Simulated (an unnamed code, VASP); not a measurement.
Two plane-wave programs on ZnCd2SeS2

INCAR

```
SYSTEM = ZnCd2SeS2
PREC = Accurate
ENCUT = 600
EDIFF = 1E-6
ISMEAR = 0
SIGMA = 0.1
LREAL = .False.
LASPH = .True.
NELM = 80
ALGO = Normal
ISIF = 3
LWAVE = .False.
LCHARG = .False.
GGA = PE
IBRION = 2
NSW = 80
EDIFFG = -0.025
```

The input KPOINTS:

```
Automatic mesh
0
Gamma
  2 2 2
  0 0 0
```

File POSCAR:

```
ZnCd2SeS2
1.0
    0.0500697459      0.0725765746     -6.7062132001
    6.1042435082     -3.5853311341     -0.0071320890
   -6.1691869178     -3.6969115600      0.0841068807
Zn Cd Se S
2 4 2 4
Direct
    0.9648390797      0.1786294318      0.1619710316
    0.4963371471      0.8425535819      0.8496812932
    0.0280225176      0.5000382493      0.8270292641
    0.5114990902      0.1746062584      0.5068990866
   -0.0074559605      0.8437531771      0.5168249135
    0.5284241546      0.4837705578      0.1413287904
    0.8474640866      0.8459966430      0.8626367675
    0.3659218836      0.1472502528      0.1593716041
    0.8779940563      0.1634540647      0.4771837729
    0.8987803283      0.4726502320      0.1532742704
    0.3842188304      0.5187302736      0.8287275388
    0.3699547861      0.8285672776      0.5150716668
```

Input for the unnamed code:

```yaml
crystal:
  lattice:
    - [0.0500697459, 0.0725765746, -6.7062132001]
    - [6.1042435082, -3.5853311341, -0.007132089]
    - [-6.1691869178, -3.69691156, 0.0841068807]
  atoms:
    - { symbol: Zn, position: [0.9648390797, 0.1786294318, 0.1619710316] }
    - { symbol: Zn, position: [0.4963371471, 0.8425535819, 0.8496812932] }
    - { symbol: Cd, position: [0.0280225176, 0.5000382493, 0.8270292641] }
    - { symbol: Cd, position: [0.5114990902, 0.1746062584, 0.5068990866] }
    - { symbol: Cd, position: [-0.0074559605, 0.8437531771, 0.5168249135] }
    - { symbol: Cd, position: [0.5284241546, 0.4837705578, 0.1413287904] }
    - { symbol: Se, position: [0.8474640866, 0.845996643, 0.8626367675] }
    - { symbol: Se, position: [0.3659218836, 0.1472502528, 0.1593716041] }
    - { symbol: S, position: [0.8779940563, 0.1634540647, 0.4771837729] }
    - { symbol: S, position: [0.8987803283, 0.472650232, 0.1532742704] }
    - { symbol: S, position: [0.3842188304, 0.5187302736, 0.8287275388] }
    - { symbol: S, position: [0.3699547861, 0.8285672776, 0.5150716668] }
basis:
  ecutwfc: 420
kpoints:
  mp_grid: { grid: [2, 2, 2] }
hamiltonian:
  xc: pbe
scf:
  occupations: { method: gaussian, width: 0.1 }
  lower_state_search: "off"
output:
  forces: true
  stress: true
  eigenvalues: true
relax:
  adjacent_minimum: "off"
  f_tol: 0.025
  max_steps: 60
  cell: { stress_tol: 0.25 }
```

Change from the starting cell: cell x1, atoms moved at random (sigma 0.1 Å) and cell strained at random (1.5 %), then relaxed without symmetry.

Alike in both runs: task relaxation of cell and atoms; functional PBE; k mesh 2 × 2 × 2; occupations gaussian, width 0.1 eV; no spin polarisation.

```csv
,VASP,unnamed code
version,VASP 6.6.1,unnamed code
potentials or method,"VASP PAW PBE potentials, release 64 (Zn, Cd, Se, S)","scalar-relativistic, plane waves, PAW"
plane-wave cutoff (eV),600,420
valence electrons in the cell,108,160
```

|  | VASP | unnamed code | unnamed code less VASP |
| --- | --- | --- | --- |
| gap on the k mesh at the Fermi level, each at its own relaxed structure (eV) | 1.10 | 1.11 | +0.009 |
| relaxed volume (Å³/atom) | 25.14 | 25.06 | -0.073 |
| relaxed length of the cell vector where the two differ most in proportion (Å) | 6.780 | 6.766 | -0.0135 |

VASP's potentials hold 108 valence electrons a cell and the unnamed code's 160, so a difference there can come from the potentials and not from the codes.

The k mesh is coarse, so the values compare programs but aren't converged.

Time and hardware:

|  | unnamed code | VASP |
| --- | --- | --- |
| wall time | 62 s | not given |
| run on | 1 thread | 1 core |
| processor | Intel Xeon Platinum 8488C (Sapphire Rapids) | AMD EPYC 9R45 (Zen 5) |
| launch command | `dft run input.yaml --threads 1 --pin off --max-ram 2560MiB --backend cpu --events-out ev --progress --plain --runs-dir out` | `mpirun -np 1 vasp_std > vasp.out` |

Each time is that of a single run on a shared host, so it is rough. The unnamed code's time covers its whole relaxation, of 5 steps. The unnamed code was a development build.
